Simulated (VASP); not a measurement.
# GeCl2 (P1) in VASP: single point with PBE+D3(BJ)

Aim: the single point of GeCl2 with PBE+D3(BJ).

Everything below comes from runs of VASP 6.6.1. Logs are shortened: lines on timing, memory, paths and dates and some standing lists are left out, and cuts for length are marked.

### Step 1. The cell of the first run

The typed cell holds 12 atoms: a = 3.978 Å, b = 3.988 Å, c = 23.539 Å, α = 90.11°, β = 94.30°, γ = 118.99°.

### Step 2. Single point, PBE+D3(BJ)

INCAR

```
ALGO     = Normal         # electronic algorithm
EDIFF    = 1E-7           # SCF threshold, eV
ENCUT    = 520            # plane-wave cutoff, eV
GGA      = PE             # functional
ISIF     = 2              # what is computed and relaxed
ISMEAR   = 0              # smearing method
IVDW     = 12             # dispersion correction
LASPH    = T              # aspherical terms in the spheres
LCHARG   = F              # write CHGCAR
LREAL    = F              # projectors in reciprocal space
LWAVE    = F              # write WAVECAR
NBANDS   = 68             # bands
NELM     = 60             # most SCF steps
PREC     = Accurate       # precision mode
SIGMA    = 0.1            # smearing width, eV
```

KPOINTS

```
k-points
0
Gamma
  6 6 1
```

POSCAR

```
GeCl2
1.0
    3.9781447146      0.0000000000      0.0000000000
   -1.9326727870      3.4881798404      0.0000000000
   -1.7664882914     -1.0294965434     23.4497364530
Ge Cl
4 8
Direct
    0.0164511717      0.7816403392      0.9995772370
    0.4676524448      0.9539867705      0.4999234538
    0.7925171452      0.0205137192      0.2502274931
    0.2765940587      0.3342897963      0.7501770042
    0.7342384583      0.0625645281      0.0627254443
    0.0753642138      0.2196855079      0.5629338852
    0.6786796236      0.5028194845      0.4370009562
    0.3147273640      0.3479953653      0.9372166923
    0.5141136736      0.4427317385      0.1869841038
    0.8045100649      0.5843614385      0.6869493639
    0.2656871392      0.7992969473      0.3133897458
    0.5594646423      0.9501143645      0.8128946204
```

Potentials or basis: VASP PAW PBE potentials, release 64 (Ge_d, Cl).

Command:

```sh
$ cat potpaw_PBE.64/Ge_d/POTCAR potpaw_PBE.64/Cl/POTCAR > POTCAR
$ mpirun -np 1 vasp_std > vasp.out
```

OUTCAR:

```text
EDIFF = 1E-7
   ENCUT = 520
   GGA = PE
   ISIF = 2
   ISMEAR = 0
   IVDW = 12
   LASPH = T
   LREAL = F
   NELM = 60
   PREC = Accurate
 IVDW          = 12

 ion  position               nearest neighbor table
   1  0.016  0.782  1.000-   5 2.49   8 2.52   8 2.76
   2  0.468  0.954  0.500-   7 2.47   6 2.48   6 2.78   7 2.79
   3  0.793  0.021  0.250-   9 2.45  11 2.46  11 2.78
   4  0.277  0.334  0.750-  10 2.46  12 2.56  12 2.69
   5  0.734  0.063  0.063-   1 2.49
   6  0.075  0.220  0.563-   2 2.48   2 2.78
   7  0.679  0.503  0.437-   2 2.47   2 2.79
   8  0.315  0.348  0.937-   1 2.52   1 2.76
   9  0.514  0.443  0.187-   3 2.45
  10  0.805  0.584  0.687-   4 2.46
  11  0.266  0.799  0.313-   3 2.46   3 2.78
  12  0.559  0.950  0.813-   4 2.56   4 2.69

  LATTYP: Found a triclinic cell.
 ALAT       =     6.9607008305
 B/A-ratio  =     0.5715149683
 C/A-ratio  =     3.3875798568
 COS(alpha) =     0.0118314023
 COS(beta)  =     0.0624909684
 COS(gamma) =     0.8653750231

  Lattice vectors:

 A1 = (  -6.0236166422,  -3.4881798404,   0.0000000000)
 A2 = (  -3.9781447146,   0.0000000000,   0.0000000000)
 A3 = (  -0.2789836362,  -2.4586832970, -23.4497364530)

Analysis of symmetry for initial positions (statically):
=====================================================================
 Subroutine PRICEL returns:
 Original cell was already a primitive cell.

 Routine SETGRP: Setting up the symmetry group for a
 triclinic supercell.

 Subroutine GETGRP returns: Found  1 space group operations
 (whereof  1 operations were pure point group operations)
 out of a pool of  2 trial point group operations.

The static configuration has the point symmetry C_1 .

Analysis of symmetry for dynamics (positions and initial velocities):
=====================================================================
 Subroutine PRICEL returns:
 Original cell was already a primitive cell.

 Routine SETGRP: Setting up the symmetry group for a
 triclinic supercell.

 Subroutine GETGRP returns: Found  1 space group operations
 (whereof  1 operations were pure point group operations)
 out of a pool of  2 trial point group operations.

The dynamic configuration has the point symmetry C_1 .
[... 120 lines left out ...]
   ISIF   =      2    stress and relaxation
   ISYM   =      2    0-nonsym 1-usesym 2-fastsym
   POTIM  = 0.5000    time-step for ionic-motion
   TEBEG  =    0.0;   TEEND  =   0.0 temperature during run
   PSTRESS=    0.0 pullay stress
   NELECT =     112.0000    total number of electrons
   NUPDOWN=      -1.0000    fix difference up-down
   EMIN   =  10.00;   EMAX   =-10.00  energy-range for DOS
   EFERMI =   0.00;   METHOD = LEGACY
   ISMEAR =     0;   SIGMA  =   0.10  broadening in eV -4-tet -1-fermi 0-gaus
   EFERMI_NEDOS =   21; number of points for ismear=-14 and -15
   IALGO  =     38    algorithm
   IMIX   =      4    mixing-type and parameters
     AMIX     =   0.40;   BMIX     =  1.00
     AMIX_MAG =   1.60;   BMIX_MAG =  1.00
  volume/ion in A,a.u.               =      27.12       182.99
  Fermi-wavevector in a.u.,A,eV,Ry     =   1.147295  2.168073 17.909150  1.316285
  Thomas-Fermi vector in A             =   2.283975
   LORBIT       =      0    0 simple, 1 ext, 2 COOP (PROOUT), +10 PAW based schemes
   GGA     = PE    functional components
   LHFCALC =     F    Hartree Fock is set to
   AEXX    =    0.0000 exact exchange contribution
   IVDW    =    12    specifies the selected vdW correction
   LEPSILON=     F    determine dielectric tensor
   LRPA    =     F    only Hartree local field effects (RPA)
 non-spin polarized calculation
 Gauss-broadening in eV      SIGMA  =   0.10
  energy-cutoff  :      520.00
  volume of cell :      325.40
 maximum number of plane-waves:      8812
 NGX is ok and might be reduce to    30
   NGX = 15   NGY = 15   NGZ = 87

 number of electron     112.0000034 magnetization

 Free energy of the ion-electron system (eV)
  ---------------------------------------------------
  ext. energy  EPLUGINS =         0.00000000
  ---------------------------------------------------
  free energy    TOTEN  =       -41.81704334 eV

  energy without entropy =      -41.81704334  energy(sigma->0) =      -41.81704334

 E-fermi :   1.3312     XC(G=0):  -8.3530

 val. band max:        0.8389168473   @ k =   0.3333   0.3333   0.0000
 cond. band min:       3.3488732337   @ k =   0.0000   0.0000   0.0000
 fundamental gap:      2.5099563864
 Fermi energy:         1.3312140645

 k-point     1 :       0.0000    0.0000    0.0000
  band No.  band energies     occupation
      1     -23.0618      2.00000
      2     -23.0567      2.00000
      3     -23.0492      2.00000
      4     -23.0393      2.00000
      5     -23.0305      2.00000
      6     -23.0278      2.00000
[... 1409 lines left out ...]
     67       5.8738      0.00000
     68       6.0907      0.00000

------------------------ aborting loop because EDIFF is reached ----------------------------------------

 Edisp (eV)   -2.42399

 E8    (eV) :    -0.9207

  FORCE on cell =-STRESS in cart. coord.  units (eV):
  Direction    XX          YY          ZZ          XY          YZ          ZX
  --------------------------------------------------------------------------------------
  -------------------------------------------------------------------------------------
  Total      -0.27191    -0.08495    -0.17764     0.09460    -0.02190    -0.08411
  in kB      -1.33882    -0.41828    -0.87467     0.46578    -0.10783    -0.41415
  external pressure =       -0.88 kB  Pullay stress =        0.00 kB

 VOLUME and BASIS-vectors are now :
 -----------------------------------------------------------------------------
  energy-cutoff  :      520.00
  volume of cell :      325.40
      direct lattice vectors                 reciprocal lattice vectors
     3.978144715  0.000000000  0.000000000     0.251373460  0.139276834  0.025050742
    -1.932672787  3.488179840  0.000000000     0.000000000  0.286682466  0.012586010
    -1.766488291 -1.029496543 23.449736453     0.000000000  0.000000000  0.042644403

 POSITION                                       TOTAL-FORCE (eV/Angst)
 -----------------------------------------------------------------------------------
     -3.21095      1.69744     23.43982         0.024114      0.007772      0.018432
     -0.86646      2.81301     11.72307        -0.021859     -0.039041      0.004987
      2.67108     -0.18605      5.86777         0.048613      0.089895     -0.007070
     -0.87092      0.39376     17.59145        -0.014988      0.018453      0.003226
      2.68919      0.15366      1.47090        -0.013745      0.002056     -0.006636
     -1.11919      0.18676     13.20065         0.020364      0.017892     -0.010023
      0.95614      1.30403     10.24756         0.007576      0.027667      0.009350
     -1.07611      0.24901     21.97748        -0.007861     -0.003464     -0.013933
      0.85926      1.35183      4.38473        -0.019643     -0.058063      0.031644
      0.85759      1.33115     16.10878         0.007196     -0.004914      0.014465
     -1.04144      2.46546      7.34891        -0.039242     -0.043763     -0.027754
     -1.04660      2.47730     19.06216         0.009477     -0.014491     -0.016688
 -----------------------------------------------------------------------------------
    total drift:                                0.000054     -0.000745     -0.000169

  FREE ENERGIE OF THE ION-ELECTRON SYSTEM (eV)
  ---------------------------------------------------
  free  energy   TOTEN  =       -44.2410351149 eV

  energy  without entropy=      -44.2410351149  energy(sigma->0) =      -44.24103511
```

stdout:

```text
POSCAR found type information on POSCAR GeCl
 POSCAR found :  2 types and      12 ions
 scaLAPACK will be used
 LDA part: xc-table for (Slater+PW92), standard interpolation
 POSCAR, INCAR and KPOINTS ok, starting setup
 FFT: planning ... GRIDC
 FFT: planning ... GRID_SOFT
 FFT: planning ... GRID
 WAVECAR not read
 entering main loop
```

Run time: 21 min. Hardware: 1 thread of AMD EPYC 7R43 (Zen 3), shared host; peak memory 0.54 GiB.

What came out:

```yaml
Free_energy: -44.2410 eV
Pressure: -0.1 GPa
Largest_force: 0.102 eV/Å
Band_gap_on_the_k_mesh: 2.51 eV (least direct gap 2.75 eV)
Dispersion_energy_per_atom: -0.202 eV
```

Forces on the atoms (eV/Å):
```
Ge   0.024  0.008  0.018
Ge  -0.022 -0.039  0.005
Ge   0.049  0.090 -0.007
Ge  -0.015  0.018  0.003
Cl  -0.014  0.002 -0.007
Cl   0.020  0.018 -0.010
Cl   0.008  0.028  0.009
Cl  -0.008 -0.003 -0.014
Cl  -0.020 -0.058  0.032
Cl   0.007 -0.005  0.014
Cl  -0.039 -0.044 -0.028
Cl   0.009 -0.014 -0.017
```

Caveat: an odd mesh through Γ misses points on the zone boundary, where band edges can lie.
